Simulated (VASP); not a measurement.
# SiSbSe (P2_13) in VASP: further runs

SiSbSe is run at these levels: PBE; tasks: single point.

Program: VASP 6.6.1. These are calculated values, not measurements. Logs are shortened: lines on timing, memory, paths and dates and some standing lists are left out, and cuts for length are marked.

### 1 The cell of the first run

It takes space group P2_13 (No. 198, cubic). Conventional cell: a = 6.614 Å, b = 6.614 Å, c = 6.614 Å, α = 90.00°, β = 90.00°, γ = 90.00°. Si (site symmetry 3) has 3 Sb at 2.76 Å and 3 Se at 2.77 Å within 3.6 Å. Within 3.5 Å of Sb (site symmetry 3) lie 1 Se at 2.65 Å and 3 Si at 2.76 Å. Se (site symmetry 3) has 1 Sb at 2.65 Å and 3 Si at 2.77 Å within 3.5 Å.

### 2 Single point, PBE

Input file INCAR:

```
PREC     = Accurate       # precision mode
ENCUT    = 500            # plane-wave cutoff, eV
EDIFF    = 1E-6           # SCF threshold, eV
ISMEAR   = 0              # smearing method
SIGMA    = 0.2            # smearing width, eV
LREAL    = False          # projectors in reciprocal space
LASPH    = True           # aspherical terms in the spheres
NELM     = 120            # most SCF steps
ALGO     = Normal         # electronic algorithm
ISIF     = 2              # what is computed and relaxed
LWAVE    = False          # write WAVECAR
LCHARG   = False          # write CHGCAR
GGA      = PE             # functional
NBANDS   = 42             # bands
GGA_COMPAT= False
```

Input file KPOINTS:

```
regular mesh
0
Gamma
  3 3 3
```

Input file POSCAR:

```
SiSbSe
1.0
    6.6138705766      0.0000000000      0.0000000000
    0.0000000000      6.6138705766      0.0000000000
    0.0000000000      0.0000000000      6.6138705766
Si Sb Se
4 4 4
Direct
    0.5006990533      0.4993009467     -0.0006990533
   -0.0006990533      0.5006990533      0.4993009467
    0.0006990533      0.0006990533      0.0006990533
    0.4993009467     -0.0006990533      0.5006990533
    0.1167358707      0.8832641293      0.3832641293
    0.3832641293      0.1167358707      0.8832641293
    0.6167358707      0.6167358707      0.6167358707
    0.8832641293      0.3832641293      0.1167358707
    0.8856554864      0.1143445136      0.6143445136
    0.6143445136      0.8856554864      0.1143445136
    0.3856554864      0.3856554864      0.3856554864
    0.1143445136      0.6143445136      0.8856554864
```

Potentials or basis: VASP PAW PBE potentials, release 64 (Si, Sb, Se).

Command:

```
$ cat potpaw_PBE.64/Si/POTCAR potpaw_PBE.64/Sb/POTCAR potpaw_PBE.64/Se/POTCAR > POTCAR
$ mpirun -np 1 vasp_std > vasp.out
```

OUTCAR:

```text
PREC = Accurate
   ENCUT = 500
   EDIFF = 1E-6
   ISMEAR = 0
   LREAL = False
   LASPH = True
   NELM = 120
   ISIF = 2
   GGA = PE

 ion  position               nearest neighbor table
   1  0.501  0.499  0.999-   7 2.76   6 2.76   8 2.76  12 2.77  10 2.77  11 2.77
   2  0.999  0.501  0.499-   7 2.76   8 2.76   5 2.76   9 2.77  12 2.77  11 2.77
   3  0.001  0.001  0.001-   5 2.76   6 2.76   8 2.76   9 2.77  10 2.77  12 2.77
   4  0.499  0.999  0.501-   7 2.76   5 2.76   6 2.76  10 2.77   9 2.77  11 2.77
   5  0.117  0.883  0.383-   9 2.65   3 2.76   4 2.76   2 2.76
   6  0.383  0.117  0.883-  10 2.65   3 2.76   1 2.76   4 2.76
   7  0.617  0.617  0.617-  11 2.65   2 2.76   4 2.76   1 2.76
   8  0.883  0.383  0.117-  12 2.65   3 2.76   2 2.76   1 2.76
   9  0.886  0.114  0.614-   5 2.65   2 2.77   4 2.77   3 2.77
  10  0.614  0.886  0.114-   6 2.65   4 2.77   1 2.77   3 2.77
  11  0.386  0.386  0.386-   7 2.65   2 2.77   4 2.77   1 2.77
  12  0.114  0.614  0.886-   8 2.65   1 2.77   2 2.77   3 2.77

  LATTYP: Found a simple cubic cell.
 ALAT       =     6.6138705766

  Lattice vectors:

 A1 = (   6.6138705766,   0.0000000000,   0.0000000000)
 A2 = (   0.0000000000,   6.6138705766,   0.0000000000)
 A3 = (   0.0000000000,   0.0000000000,   6.6138705766)

Analysis of symmetry for initial positions (statically):
=====================================================================
 Subroutine PRICEL returns:
 Original cell was already a primitive cell.

 Routine SETGRP: Setting up the symmetry group for a
 simple cubic supercell.

 Subroutine GETGRP returns: Found 12 space group operations
 (whereof  3 operations were pure point group operations)
 out of a pool of 48 trial point group operations.

The static configuration has the point symmetry C_3 .
 The point group associated with its full space group is T   .

Analysis of symmetry for dynamics (positions and initial velocities):
=====================================================================
 Subroutine PRICEL returns:
 Original cell was already a primitive cell.

 Routine SETGRP: Setting up the symmetry group for a
 simple cubic supercell.

 Subroutine GETGRP returns: Found 12 space group operations
 (whereof  3 operations were pure point group operations)
 out of a pool of 48 trial point group operations.

The dynamic configuration has the point symmetry C_3 .
 The point group associated with its full space group is T   .

 Subroutine INISYM returns: Found 12 space group operations
 (whereof  3 operations are pure point group operations),
 and found     1 'primitive' translations

----------------------------------------------------------------------------------------

                                     Primitive cell

  volume of cell :     289.3124

  direct lattice vectors                    reciprocal lattice vectors
     6.613870577  0.000000000  0.000000000     0.151197395  0.000000000  0.000000000
     0.000000000  6.613870577  0.000000000     0.000000000  0.151197395  0.000000000
     0.000000000  0.000000000  6.613870577     0.000000000  0.000000000  0.151197395

  length of vectors
     6.613870577  6.613870577  6.613870577     0.151197395  0.151197395  0.151197395

  position of ions in fractional coordinates (direct lattice)
     0.500699053  0.499300947  0.999300947
     0.999300947  0.500699053  0.499300947
     0.000699053  0.000699053  0.000699053
     0.499300947  0.999300947  0.500699053
     0.116735871  0.883264129  0.383264129
     0.383264129  0.116735871  0.883264129
     0.616735871  0.616735871  0.616735871
     0.883264129  0.383264129  0.116735871
     0.885655486  0.114344514  0.614344514
     0.614344514  0.885655486  0.114344514
     0.385655486  0.385655486  0.385655486
     0.114344514  0.614344514  0.885655486

  ion indices of the primitive-cell ions
   primitive index   ion index
                 1           1
                 2           2
                 3           3
                 4           4
                 5           5
                 6           6
                 7           7
                 8           8
                 9           9
                10          10
                11          11
                12          12

----------------------------------------------------------------------------------------

 KPOINTS: regular mesh

Automatic generation of k-mesh.
 Grid dimensions read from file:
 generate k-points for:    3    3    3

 Generating k-lattice:

  Cartesian coordinates                     Fractional coordinates (reciprocal lattice)
     0.050399132  0.000000000  0.000000000     0.333333333  0.000000000  0.000000000
     0.000000000  0.050399132  0.000000000     0.000000000  0.333333333  0.000000000
     0.000000000  0.000000000  0.050399132     0.000000000  0.000000000  0.333333333

  Length of vectors
     0.050399132  0.050399132  0.050399132

  Shift w.r.t. Gamma in fractional coordinates (k-lattice)
     0.000000000  0.000000000  0.000000000

 Subroutine IBZKPT returns following result:
 ===========================================

 Found      4 irreducible k-points:

 Following reciprocal coordinates:
            Coordinates               Weight
  0.000000  0.000000  0.000000      1.000000
  0.333333  0.000000  0.000000      6.000000
  0.333333  0.333333  0.000000     12.000000
  0.333333  0.333333  0.333333      8.000000
   k-points           NKPTS =      4   k-points in BZ     NKDIM =      4   number of bands    NBANDS=     42
   number of dos      NEDOS =    301   number of ions     NIONS =     12
   total plane-waves  NPLWV = 110592
   dimension x,y,z NGX =    48 NGY =   48 NGZ =   48
   dimension x,y,z NGXF=    96 NGYF=   96 NGZF=   96
   ions per type =               4   4   4
   NGX,Y,Z   is equivalent  to a cutoff of  12.07, 12.07, 12.07 a.u.
   NGXF,Y,Z  is equivalent  to a cutoff of  24.13, 24.13, 24.13 a.u.
 SYSTEM =  unknown system
   PREC   = accura    normal or accurate (medium, high low for compatibility)
   ISTART =      0    job   : 0-new  1-cont  2-samecut
   ICHARG =      2    charge: 1-file 2-atom 10-const
   ISPIN  =      1    spin polarized calculation?
   LNONCOLLINEAR =      F non collinear calculations
   LSORBIT =      F    spin-orbit coupling
   LASPH  =      T    aspherical Exc in radial PAW
   ENCUT  =  500.0 eV  36.75 Ry    6.06 a.u.  12.06 12.06 12.06*2*pi/ulx,y,z
   NELM   =    120;   NELMIN=  2; NELMDL= -5     # of ELM steps
   EDIFF  = 0.1E-05   stopping-criterion for ELM
   LREAL  =      F    real-space projection
   EDIFFG = 0.1E-04   stopping-criterion for IOM
   NSW    =      0    number of steps for IOM
   IBRION =     -1    ionic relax: 0-MD 1-quasi-New 2-CG
   NFREE  =      0    steps in history (QN), initial steepest desc. (CG)
   ISIF   =      2    stress and relaxation
   ISYM   =      2    0-nonsym 1-usesym 2-fastsym
   POTIM  = 0.5000    time-step for ionic-motion
   TEBEG  =    0.0;   TEEND  =   0.0 temperature during run
   PSTRESS=    0.0 pullay stress
   NELECT =      60.0000    total number of electrons
   NUPDOWN=      -1.0000    fix difference up-down
   EMIN   =  10.00;   EMAX   =-10.00  energy-range for DOS
   EFERMI =   0.00;   METHOD = LEGACY
   ISMEAR =     0;   SIGMA  =   0.20  broadening in eV -4-tet -1-fermi 0-gaus
   EFERMI_NEDOS =   21; number of points for ismear=-14 and -15
   IALGO  =     38    algorithm
   IMIX   =      4    mixing-type and parameters
     AMIX     =   0.40;   BMIX     =  1.00
     AMIX_MAG =   1.60;   BMIX_MAG =  1.00
  volume/ion in A,a.u.               =      24.11       162.70
  Fermi-wavevector in a.u.,A,eV,Ry     =   0.969028  1.831197 12.776072  0.939015
  Thomas-Fermi vector in A             =   2.099046
   LORBIT       =      0    0 simple, 1 ext, 2 COOP (PROOUT), +10 PAW based schemes
   GGA     = PE    functional components
   LHFCALC =     F    Hartree Fock is set to
   AEXX    =    0.0000 exact exchange contribution
   IVDW    =     0    specifies the selected vdW correction
   LEPSILON=     F    determine dielectric tensor
   LRPA    =     F    only Hartree local field effects (RPA)
 non-spin polarized calculation
 Gauss-broadening in eV      SIGMA  =   0.20
  energy-cutoff  :      500.00
  volume of cell :      289.31
 maximum number of plane-waves:      7353
   NGX = 25   NGY = 25   NGZ = 25

 number of electron      60.0000000 magnetization

 Free energy of the ion-electron system (eV)
  ---------------------------------------------------
  ext. energy  EPLUGINS =         0.00000000
  ---------------------------------------------------
  free energy    TOTEN  =       -50.91405771 eV

  energy without entropy =      -50.81730189  energy(sigma->0) =      -50.86567980

 E-fermi :   6.2037     XC(G=0):  -9.7024

 val. band max:        6.0511646116   @ k =   0.3333   0.3333   0.3333
 cond. band min:       6.2217969301   @ k =   0.3333   0.3333   0.0000
 fundamental gap:      0.1706323185
 Fermi energy:         6.2036658522

 k-point     1 :       0.0000    0.0000    0.0000
  band No.  band energies     occupation
      1      -8.2298      2.00000
      2      -7.2173      2.00000
      3      -7.2173      2.00000
      4      -7.2173      2.00000
      5      -3.6127      2.00000
      6      -3.5254      2.00000
[... 34 lines left out ...]
     41      10.0493      0.00000
     42      10.0493      0.00000

 k-point     2 :       0.3333    0.0000    0.0000
  band No.  band energies     occupation
      1      -8.0224      2.00000
      2      -7.5532      2.00000
      3      -7.1732      2.00000
      4      -7.1332      2.00000
      5      -4.0734      2.00000
      6      -3.9037      2.00000
[... 34 lines left out ...]
     41       9.3920      0.00000
     42       9.6215      0.00000

 k-point     3 :       0.3333    0.3333    0.0000
  band No.  band energies     occupation
      1      -7.8454      2.00000
      2      -7.5400      2.00000
      3      -7.2849      2.00000
      4      -7.1828      2.00000
      5      -4.2607      2.00000
      6      -4.1401      2.00000
[... 34 lines left out ...]
     41       9.5434      0.00000
     42       9.7196      0.00000

 k-point     4 :       0.3333    0.3333    0.3333
  band No.  band energies     occupation
      1      -7.6981      2.00000
      2      -7.4879      2.00000
      3      -7.3373      2.00000
      4      -7.2472      2.00000
      5      -4.3507      2.00000
      6      -4.2529      2.00000
[... 34 lines left out ...]
     41       9.7584      0.00000
     42       9.7603      0.00000

------------------------ aborting loop because EDIFF is reached ----------------------------------------

  FORCE on cell =-STRESS in cart. coord.  units (eV):
  Direction    XX          YY          ZZ          XY          YZ          ZX
  --------------------------------------------------------------------------------------
  -------------------------------------------------------------------------------------
  Total       -0.0839358     -0.0839358     -0.0839358     -0.0000000      0.0000000      0.0000000
  in kB       -0.4648262     -0.4648262     -0.4648262     -0.0000000      0.0000000      0.0000000
  external PRESSURE =      -0.4648262 kB  Pullay stress =       0.0000000 kB

 VOLUME and BASIS-vectors are now :
 -----------------------------------------------------------------------------
  energy-cutoff  :      500.00
  volume of cell :      289.31
      direct lattice vectors                 reciprocal lattice vectors
     6.613870577  0.000000000  0.000000000     0.151197395  0.000000000  0.000000000
     0.000000000  6.613870577  0.000000000     0.000000000  0.151197395  0.000000000
     0.000000000  0.000000000  6.613870577     0.000000000  0.000000000  0.151197395

 POSITION                                       TOTAL-FORCE (eV/Angst)
 -----------------------------------------------------------------------------------
      3.31156      3.30231      6.60925         0.006646     -0.006646     -0.006646
      6.60925      3.31156      3.30231        -0.006646      0.006646     -0.006646
      0.00462      0.00462      0.00462         0.006646      0.006646      0.006646
      3.30231      6.60925      3.31156        -0.006646     -0.006646      0.006646
      0.77208      5.84179      2.53486        -0.005444      0.005444      0.005444
      2.53486      0.77208      5.84179         0.005444     -0.005444      0.005444
      4.07901      4.07901      4.07901        -0.005444     -0.005444     -0.005444
      5.84179      2.53486      0.77208         0.005444      0.005444     -0.005444
      5.85761      0.75626      4.06320         0.015290     -0.015290     -0.015290
      4.06320      5.85761      0.75626        -0.015290      0.015290     -0.015290
      2.55068      2.55068      2.55068         0.015290      0.015290      0.015290
      0.75626      4.06320      5.85761        -0.015290     -0.015290      0.015290
 -----------------------------------------------------------------------------------
    total drift:                                0.000000      0.000000      0.000000

  FREE ENERGIE OF THE ION-ELECTRON SYSTEM (eV)
  ---------------------------------------------------
  free  energy   TOTEN  =       -50.9140577106 eV

  energy  without entropy=      -50.8173018857  energy(sigma->0) =      -50.86567980
```

It took 82 s on 1 thread of Intel Xeon 8481C, shared host; peak memory 0.33 GiB.

What came out:

* Free energy: -50.9141 eV
* Pressure: 0.0 GPa
* Largest force: 0.026 eV/Å
* Band gap on the k mesh: zero (bands 30 and 31 overlap by 1.42 eV)

Forces on the atoms (eV/Å):
```
Si   0.007 -0.007 -0.007
Si  -0.007  0.007 -0.007
Si   0.007  0.007  0.007
Si  -0.007 -0.007  0.007
Sb  -0.005  0.005  0.005
Sb   0.005 -0.005  0.005
Sb  -0.005 -0.005 -0.005
Sb   0.005  0.005 -0.005
Se   0.015 -0.015 -0.015
Se  -0.015  0.015 -0.015
Se   0.015  0.015  0.015
Se  -0.015 -0.015  0.015
```

Caveat: spin-orbit coupling is left out, which moves the levels of the heavy elements.

(Part 1 of 2 ends here.)

The gap in the log of VASP goes by the Fermi energy; the results here count the filled bands.